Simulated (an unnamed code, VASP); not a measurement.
# Mg2SO: VASP beside the unnamed code

The input INCAR:

```
PREC     = Accurate       # precision mode
ENCUT    = 600            # plane-wave cutoff, eV
EDIFF    = 1E-6           # SCF threshold, eV
ISMEAR   = 0              # smearing method
SIGMA    = 0.01           # smearing width, eV
LREAL    = F              # projectors in reciprocal space
LASPH    = T              # aspherical terms in the spheres
NELM     = 120            # most SCF steps
ALGO     = Normal         # electronic algorithm
ISIF     = 2              # what is computed and relaxed
LWAVE    = F              # write WAVECAR
LCHARG   = F              # write CHGCAR
GGA      = PE             # functional
NBANDS   = 16             # bands
GGA_COMPAT= F
```

File KPOINTS:

```
Automatic mesh
0
Gamma
  6 6 4
```

POSCAR

```
Mg2SO
1.0
    3.6901050574      0.0000000000      0.0000000000
   -1.8450525287      3.1957247224      0.0000000000
    0.0000000000      0.0000000000      6.0352554725
O S Mg
1 1 2
Direct
    0.6666666667      0.3333333333     -0.0000566911
    0.3333333333      0.6666666667      0.4962458988
    0.6666666667      0.3333333333      0.6698561768
    0.3333333333      0.6666666667      0.0839546154
```

Input for the unnamed code:

```yaml
crystal:
  lattice:
    - [3.6901050574, 0.0, 0.0]
    - [-1.8450525287, 3.1957247224, 0.0]
    - [0.0, 0.0, 6.0352554725]
  atoms:
    - { symbol: O, position: [0.6666666667, 0.3333333333, -5.66911e-05] }
    - { symbol: S, position: [0.3333333333, 0.6666666667, 0.4962458988] }
    - { symbol: Mg, position: [0.6666666667, 0.3333333333, 0.6698561768] }
    - { symbol: Mg, position: [0.3333333333, 0.6666666667, 0.0839546154] }
kpoints:
  mp_grid: { grid: [6, 6, 4] }
hamiltonian:
  xc: pbe
scf:
  occupations: { method: fixed }
  n_extra_bands: 5
output:
  forces: true
  stress: true
  eigenvalues: true
```

Alike in both runs: task single point; functional PBE; k mesh 6 × 6 × 4; no spin polarisation.

|  | VASP | unnamed code |
| --- | --- | --- |
| version | VASP 6.6.1 | unnamed code |
| potentials or method | VASP PAW PBE potentials, release 64 (O, S, Mg) | plane waves, PAW |
| plane-wave cutoff (eV) | 600 | 420 |
| occupations | gaussian, width 0.01 eV | fixed |
| valence electrons in the cell | 16 | 32 |

|  | VASP | unnamed code | unnamed code less VASP |
| --- | --- | --- | --- |
| gap on the k mesh at the Fermi level (eV) | 1.44 | 1.46 | +0.014 |
| pressure (GPa) | -2.4 | -2.1 | +0.27 |
| traceless stress, the component that is largest in VASP (GPa) | -0.18 | -0.22 | -0.033 |
| rms of the force components (eV/Å) | 0.041 | 0.042 | +0.0010 |

Atom by atom the forces differ by 0.001 eV/Å (rms over components). VASP's potentials hold 16 valence electrons a cell and the unnamed code's 32, so a difference there can come from the potentials and not from the codes.

How long it took:

|  | VASP | unnamed code |
| --- | --- | --- |
| wall time | not given | 2.1 s |
| run on | 1 core | 2 threads |
| processor | Intel Xeon 8481C | Arm Neoverse V1 |
| launch command | `mpirun -np 1 vasp_std > vasp.out` | `dft run input.yaml --threads 2 --pin off --max-ram 2764MiB --backend cpu --events-out ev --progress --plain --runs-dir out` |

Each time is that of a single run on a shared host, so it is rough. A time includes anything else that the run computed. The unnamed code was a development build. These times show the scale of the cost.
